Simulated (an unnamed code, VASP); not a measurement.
# Te2Mo: VASP beside the unnamed code

Contents of INCAR:

```
SYSTEM = Te2Mo
PREC = Accurate
ENCUT = 520
EDIFF = 1E-6
ISMEAR = 0
SIGMA = 0.05
LREAL = .False.
LASPH = .True.
NELM = 60
ALGO = Normal
ISIF = 2
LWAVE = .False.
LCHARG = .False.
NBANDS = 20
```

Contents of KPOINTS:

```
regular mesh
0
Gamma
  12 12 2
  0 0 0
```

The input POSCAR:

```
Te2Mo
1.0
    3.4665480215      0.0000000000      0.0000000000
   -1.7332740108      3.0021186501      0.0000000000
    0.0000000000      0.0000000000     17.5198113284
Te Mo
2 1
Direct
    0.3333333333      0.6666666667      0.8975342416
    0.3333333333      0.6666666667      0.1024657584
    0.0000000000      0.0000000000     -0.0057078240
```

Input for the unnamed code:

```yaml
crystal:
  lattice:
    - [3.4665480215, 0.0, 0.0]
    - [-1.7332740108, 3.0021186501, 0.0]
    - [0.0, 0.0, 17.5198113284]
  atoms:
    - { symbol: Te, position: [0.3333333333, 0.6666666667, 0.8975342416] }
    - { symbol: Te, position: [0.3333333333, 0.6666666667, 0.1024657584] }
    - { symbol: Mo, position: [0.0, 0.0, -0.005707824] }
basis:
  ecutwfc: 420
kpoints:
  mp_grid: { grid: [12, 12, 2] }
hamiltonian:
  xc: lda
scf:
  occupations: { method: gaussian, width: 0.05 }
output:
  forces: true
  stress: true
  eigenvalues: true
```

Alike in both runs: task single point; functional LDA; k mesh 12 × 12 × 2; occupations gaussian, width 0.05 eV; no spin polarisation.

```csv
,VASP,unnamed code
version,VASP 6.6.1,unnamed code
potentials or method,"VASP PAW LDA potentials, release 64 (Te, Mo_sv)","scalar-relativistic, plane waves, PAW"
plane-wave cutoff (eV),520,420
valence electrons in the cell,26,46
```

|  | VASP | unnamed code | unnamed code less VASP |
| --- | --- | --- | --- |
| gap on the k mesh at the Fermi level (eV) | 1.26 | 1.25 | -0.001 |
| least direct gap on the mesh (eV) | 1.26 | 1.25 | -0.001 |
| rms of the force components (eV/Å) | 0.957 | 0.945 | -0.0125 |

LDA's correlation is that of Perdew and Zunger in VASP and of Perdew and Wang (1992) in the unnamed code. Atom by atom the forces differ by 0.030 eV/Å (rms over components). VASP's potentials hold 26 valence electrons a cell and the unnamed code's 46, so a difference there can come from the potentials and not from the codes.

Spin-orbit coupling is off throughout.

Time and hardware:

- unnamed code: 38 s of wall time on 1 thread of an AMD EPYC (Zen 3), started by `dft run input.yaml --threads 1 --pin off --max-ram 2560MiB --backend cpu --events-out ev --progress --plain --runs-dir out`.

Each run was timed once on a shared host, so it is rough. A time includes anything else that the run computed. The unnamed code was a development build. These times show the scale of the cost.
